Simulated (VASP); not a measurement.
# SiB4Mo (Cmmm) in VASP: relaxation of cell and atoms with PBE

Aim: the relaxation of cell and atoms of SiB4Mo with PBE.

All numbers are computed with VASP 6.6.1; they aren't measurements. Logs are shortened: lines on timing, memory, paths and dates and some standing lists are left out, and cuts for length are marked.

### 1 The cell of the first run

It takes space group Cmmm (No. 65, orthorhombic). Conventional cell: a = 5.513 Å, b = 7.119 Å, c = 3.158 Å, α = 90.00°, β = 90.00°, γ = 90.00°. Si (site symmetry mmm) has 8 B at 2.16 Å within 2.9 Å. Within 2.2 Å of B (site symmetry m) lie 2 B at 1.58 to 1.59 Å and 2 Si at 2.16 Å. Within 3.2 Å of Mo (site symmetry mmm) lie 8 B at 2.33 to 2.44 Å and 2 Mo at 3.16 Å and 4 Si at 3.18 Å.

The cell was generated, and may not be a known phase.

### 2 Relaxation of cell and atoms, PBE

File INCAR:

```
SYSTEM = SiB4Mo
  PREC = Accurate
  ENCUT = 600
  EDIFF = 1E-6
  ISMEAR = 0
  SIGMA = 0.1
  LREAL = .False.
  LASPH = .True.
  NELM = 100
  ALGO = Fast
  ISIF = 3
  LWAVE = .False.
  LCHARG = .False.
  GGA = PE
  IBRION = 2
  NSW = 100
  EDIFFG = -0.01
```

File KPOINTS:

```
regular mesh
0
Gamma
  10 10 12
  0 0 0
```

File POSCAR:

```
SiB4Mo
1.0
    2.7564006878     -3.5596769285      0.0000000000
    2.7564006878      3.5596769285      0.0000000000
    0.0000000000      0.0000000000      3.1580429331
Si B Mo
1 4 1
Direct
    0.0000000000      0.0000000000      0.5000000000
    0.9679914049      0.3185335601      0.0000000000
    0.0320085951      0.6814664399      0.0000000000
    0.3185335601      0.9679914049      0.0000000000
    0.6814664399      0.0320085951      0.0000000000
    0.5000000000      0.5000000000      0.0000000000
```

Potentials or basis: VASP PAW PBE potentials, release 64 (Si, B, Mo_sv).

Run with:

```
$ cat potpaw_PBE.64/Si/POTCAR potpaw_PBE.64/B/POTCAR potpaw_PBE.64/Mo_sv/POTCAR > POTCAR
$ mpirun -np 1 vasp_std > vasp.out
```

OUTCAR:

```text
SYSTEM = SiB4Mo
   PREC = Accurate
   ENCUT = 600
   EDIFF = 1E-6
   ISMEAR = 0
   LREAL = .False.
   LASPH = .True.
   NELM = 100
   ISIF = 3
   GGA = PE
   IBRION = 2
   NSW = 100
   EDIFFG = -0.01

 ion  position               nearest neighbor table
   1  0.000  0.000  0.500-   2 2.16   3 2.16   4 2.16   5 2.16   2 2.16   3 2.16   4 2.16   5 2.16
                             6 3.18   6 3.18   6 3.18   6 3.18
   2  0.968  0.319  0.000-   5 1.58   3 1.59   1 2.16   1 2.16   6 2.33   6 2.44
   3  0.032  0.681  0.000-   4 1.58   2 1.59   1 2.16   1 2.16   6 2.33   6 2.44
   4  0.319  0.968  0.000-   3 1.58   5 1.59   1 2.16   1 2.16   6 2.33   6 2.44
   5  0.681  0.032  0.000-   2 1.58   4 1.59   1 2.16   1 2.16   6 2.33   6 2.44
   6  0.500  0.500  0.000-   3 2.33   5 2.33   4 2.33   2 2.33   4 2.44   5 2.44   2 2.44   3 2.44
                             1 3.18   1 3.18   1 3.18   1 3.18

  LATTYP: Found a base centered orthorhombic cell.
 ALAT       =     5.5128013756
 B/A-ratio  =     1.2914221594
 C/A-ratio  =     0.5728562881

  Lattice vectors:

 A1 = (   2.7564006878,  -3.5596769285,   0.0000000000)
 A2 = (   2.7564006878,   3.5596769285,   0.0000000000)
 A3 = (   0.0000000000,   0.0000000000,   3.1580429331)

Analysis of symmetry for initial positions (statically):
=====================================================================
 Subroutine PRICEL returns:
 Original cell was already a primitive cell.

 Routine SETGRP: Setting up the symmetry group for a
 base centered orthorhombic supercell.

 Subroutine GETGRP returns: Found  8 space group operations
 (whereof  8 operations were pure point group operations)
 out of a pool of  8 trial point group operations.

The static configuration has the point symmetry D_2h.

Analysis of symmetry for dynamics (positions and initial velocities):
=====================================================================
 Subroutine PRICEL returns:
 Original cell was already a primitive cell.

 Routine SETGRP: Setting up the symmetry group for a
 base centered orthorhombic supercell.

 Subroutine GETGRP returns: Found  8 space group operations
 (whereof  8 operations were pure point group operations)
 out of a pool of  8 trial point group operations.

The dynamic configuration has the point symmetry D_2h.

 Subroutine INISYM returns: Found  8 space group operations
 (whereof  8 operations are pure point group operations),
 and found     1 'primitive' translations

----------------------------------------------------------------------------------------

                                     Primitive cell

  volume of cell :      61.9728

  direct lattice vectors                    reciprocal lattice vectors
     2.756400688 -3.559676929  0.000000000     0.181395979 -0.140462185  0.000000000
     2.756400688  3.559676929  0.000000000     0.181395979  0.140462185  0.000000000
     0.000000000  0.000000000  3.158042933     0.000000000  0.000000000  0.316651807

  length of vectors
     4.502115568  4.502115568  3.158042933     0.229421286  0.229421286  0.316651807

  position of ions in fractional coordinates (direct lattice)
     0.000000000  0.000000000  0.500000000
     0.967991405  0.318533560  0.000000000
     0.032008595  0.681466440  0.000000000
     0.318533560  0.967991405  0.000000000
     0.681466440  0.032008595  0.000000000
     0.500000000  0.500000000  0.000000000

  ion indices of the primitive-cell ions
   primitive index   ion index
                 1           1
                 2           2
                 3           3
                 4           4
                 5           5
                 6           6

----------------------------------------------------------------------------------------

 KPOINTS: regular mesh

Automatic generation of k-mesh.
 Grid dimensions read from file:
 generate k-points for:   10   10   12

 Generating k-lattice:

  Cartesian coordinates                     Fractional coordinates (reciprocal lattice)
     0.018139598 -0.014046219  0.000000000     0.100000000  0.000000000  0.000000000
     0.018139598  0.014046219  0.000000000     0.000000000  0.100000000  0.000000000
     0.000000000  0.000000000  0.026387651     0.000000000  0.000000000  0.083333333

  Length of vectors
     0.022942129  0.022942129  0.026387651

  Shift w.r.t. Gamma in fractional coordinates (k-lattice)
     0.000000000  0.000000000  0.000000000

 Subroutine IBZKPT returns following result:
 ===========================================

 Found    217 irreducible k-points:

 Following reciprocal coordinates:
            Coordinates               Weight
  0.000000  0.000000  0.000000      1.000000
  0.100000  0.000000  0.000000      4.000000
  0.200000  0.000000  0.000000      4.000000
  0.300000  0.000000  0.000000      4.000000
  0.400000  0.000000  0.000000      4.000000
  0.500000  0.000000  0.000000      2.000000
[... 16 lines left out ...]
  0.300000  0.300000  0.000000      2.000000
  0.400000  0.300000  0.000000      4.000000
 [... further k-points ...]
   k-points           NKPTS =    217   k-points in BZ     NKDIM =    217   number of bands    NBANDS=     19
   number of dos      NEDOS =    301   number of ions     NIONS =      6
   total plane-waves  NPLWV =  36288
   dimension x,y,z NGX =    36 NGY =   36 NGZ =   28
   dimension x,y,z NGXF=    72 NGYF=   72 NGZF=   56
   ions per type =               1   4   1
   NGX,Y,Z   is equivalent  to a cutoff of  13.29, 13.29, 14.74 a.u.
   NGXF,Y,Z  is equivalent  to a cutoff of  26.59, 26.59, 29.48 a.u.
 SYSTEM =  SiB4Mo
   PREC   = accura    normal or accurate (medium, high low for compatibility)
   ISTART =      0    job   : 0-new  1-cont  2-samecut
   ICHARG =      2    charge: 1-file 2-atom 10-const
   ISPIN  =      1    spin polarized calculation?
   LNONCOLLINEAR =      F non collinear calculations
   LSORBIT =      F    spin-orbit coupling
   LASPH  =      T    aspherical Exc in radial PAW
   ENCUT  =  600.0 eV  44.10 Ry    6.64 a.u.   8.99  8.99  6.31*2*pi/ulx,y,z
   NELM   =    100;   NELMIN=  2; NELMDL= -5     # of ELM steps
   EDIFF  = 0.1E-05   stopping-criterion for ELM
   LREAL  =      F    real-space projection
   EDIFFG = -.1E-01   stopping-criterion for IOM
   NSW    =    100    number of steps for IOM
   IBRION =      2    ionic relax: 0-MD 1-quasi-New 2-CG
   NFREE  =      1    steps in history (QN), initial steepest desc. (CG)
   ISIF   =      3    stress and relaxation
   ISYM   =      2    0-nonsym 1-usesym 2-fastsym
   POTIM  = 0.5000    time-step for ionic-motion
   TEBEG  =    0.0;   TEEND  =   0.0 temperature during run
   PSTRESS=    0.0 pullay stress
   NELECT =      30.0000    total number of electrons
   NUPDOWN=      -1.0000    fix difference up-down
   EMIN   =  10.00;   EMAX   =-10.00  energy-range for DOS
   EFERMI =   0.00;   METHOD = LEGACY
   ISMEAR =     0;   SIGMA  =   0.10  broadening in eV -4-tet -1-fermi 0-gaus
   EFERMI_NEDOS =   21; number of points for ismear=-14 and -15
   IALGO  =     68    algorithm
   IMIX   =      4    mixing-type and parameters
     AMIX     =   0.40;   BMIX     =  1.00
     AMIX_MAG =   1.60;   BMIX_MAG =  1.00
  volume/ion in A,a.u.               =      10.33        69.70
  Fermi-wavevector in a.u.,A,eV,Ry     =   1.285430  2.429110 22.481301  1.652329
  Thomas-Fermi vector in A             =   2.417564
   LORBIT       =      0    0 simple, 1 ext, 2 COOP (PROOUT), +10 PAW based schemes
   GGA     = PE    functional components
   LHFCALC =     F    Hartree Fock is set to
   AEXX    =    0.0000 exact exchange contribution
   IVDW    =     0    specifies the selected vdW correction
   LEPSILON=     F    determine dielectric tensor
   LRPA    =     F    only Hartree local field effects (RPA)
 conjugate gradient relaxation of ions
 non-spin polarized calculation
 RMM-DIIS sequential band-by-band and
 Gauss-broadening in eV      SIGMA  =   0.10
  energy-cutoff  :      600.00
  volume of cell :       61.97
 maximum number of plane-waves:      2102
   NGX = 17   NGY = 17   NGZ = 13

--------------------------------------- Ionic step        1  -------------------------------------------

 number of electron      30.0000000 magnetization

 Free energy of the ion-electron system (eV)
  ---------------------------------------------------
  ext. energy  EPLUGINS =         0.00000000
  ---------------------------------------------------
  free energy    TOTEN  =       -41.43910418 eV

  energy without entropy =      -41.42931499  energy(sigma->0) =      -41.43420958

------------------------ aborting loop because EDIFF is reached ----------------------------------------

  FORCE on cell =-STRESS in cart. coord.  units (eV):
  Direction    XX          YY          ZZ          XY          YZ          ZX
  --------------------------------------------------------------------------------------
  -------------------------------------------------------------------------------------
  Total        0.2274907      0.5048068     -0.3072330      0.0000000      0.0000000      0.0000000
  in kB        5.8812984     13.0507309     -7.9428703      0.0000000      0.0000000      0.0000000
  external PRESSURE =       3.6630530 kB  Pullay stress =       0.0000000 kB
[... 225 lines left out ...]
  energy  without entropy=      -41.4307863528  energy(sigma->0) =      -41.43563489

--------------------------------------- Ionic step        7  -------------------------------------------

 number of electron      30.0000000 magnetization

 Free energy of the ion-electron system (eV)
  ---------------------------------------------------
  ext. energy  EPLUGINS =         0.00000000
  ---------------------------------------------------
  free energy    TOTEN  =       -41.44055234 eV

  energy without entropy =      -41.43084238  energy(sigma->0) =      -41.43569736

 E-fermi :   8.1754     XC(G=0): -11.6781

 val. band max:        8.1734990347   @ k =   0.3000   0.2000   0.2500
 cond. band min:       8.1771604832   @ k =  -0.4000   0.1000   0.1667
 fundamental gap:      0.0036614484
 Fermi energy:         8.1753610364

 k-point     1 :       0.0000    0.0000    0.0000
  band No.  band energies     occupation
      1     -52.9416      2.00000
      2     -27.1342      2.00000
      3     -27.0619      2.00000
      4     -26.8023      2.00000
      5      -6.3202      2.00000
      6      -0.7836      2.00000
[... 11 lines left out ...]
     18      10.5662      0.00000
     19      11.4389      0.00000
[... 489 lines left out ...]
      3     -27.0659      2.00000
      4     -26.8018      2.00000
      5      -5.4239      2.00000
      6      -2.9494      2.00000
[... 11 lines left out ...]
     18      10.4996      0.00000
     19      10.7056      0.00000

 [... further k-points ...]

------------------------ aborting loop because EDIFF is reached ----------------------------------------

  FORCE on cell =-STRESS in cart. coord.  units (eV):
  Direction    XX          YY          ZZ          XY          YZ          ZX
  --------------------------------------------------------------------------------------
  -------------------------------------------------------------------------------------
  Total        0.0300781     -0.0238442     -0.0116888      0.0000000      0.0000000      0.0000000
  in kB        0.7772717     -0.6161759     -0.3020586      0.0000000      0.0000000      0.0000000
  external PRESSURE =      -0.0469876 kB  Pullay stress =       0.0000000 kB
[... 21 lines left out ...]
  FREE ENERGIE OF THE ION-ELECTRON SYSTEM (eV)
  ---------------------------------------------------
  free  energy   TOTEN  =       -41.4405523367 eV

  energy  without entropy=      -41.4308423771  energy(sigma->0) =      -41.43569736

 reached required accuracy - stopping structural energy minimisation
```

Run time: 23 min. Hardware: 1 thread of Oxide Virtual Turin-like, shared host; peak memory 0.41 GiB.

Results:

```
Free energy                           : -41.4406 eV
Relaxed volume                        : 10.33 Å³/atom
Relaxed cell                          : a = 4.512 Å, b = 4.512 Å, c = 3.148 Å, α = 90.00°, β = 90.00°, γ = 104.65°
Space group after relaxing (to 0.1 Å) : Cmmm (No. 65)
Energy gained by relaxing             : 0.2 meV/atom
Ionic steps                           : 7
Pressure after relaxing               : 0.0 GPa
Largest force after relaxing          : 0.004 eV/Å
Band gap on the k mesh                : zero (bands 15 and 16 overlap by 2.13 eV)
```

Forces in eV/Å, atoms in the order of the input:
```
Si   0.000  0.000  0.000
B    0.000  0.004  0.000
B    0.000 -0.004  0.000
B    0.000 -0.004  0.000
B    0.000  0.004  0.000
Mo   0.000  0.000  0.000
```

The path:
```csv
step,energy change (eV),largest force (eV/Å),pressure (GPa),volume (Å³)
1,0.0000,0.0272,0.37,61.97
2,-0.0008,0.0874,-0.63,62.18
3,-0.0011,0.0538,-0.30,62.11
4,-0.0013,0.0676,-0.07,62.01
5,-0.0014,0.0288,-0.15,62.05
6,-0.0014,0.0339,0.19,61.95
7,-0.0014,0.0035,0.00,62.00
```

Final structure:
```
Si B Mo
1.0
     2.75774   -3.57135    0.00000
     2.75774    3.57135    0.00000
     0.00000    0.00000    3.14755
Si B Mo
1 4 1
Direct
  0.00000 0.00000 0.50000
  0.96764 0.31867 0.00000
  0.03236 0.68133 0.00000
  0.31867 0.96764 0.00000
  0.68133 0.03236 0.00000
  0.50000 0.50000 0.00000
```
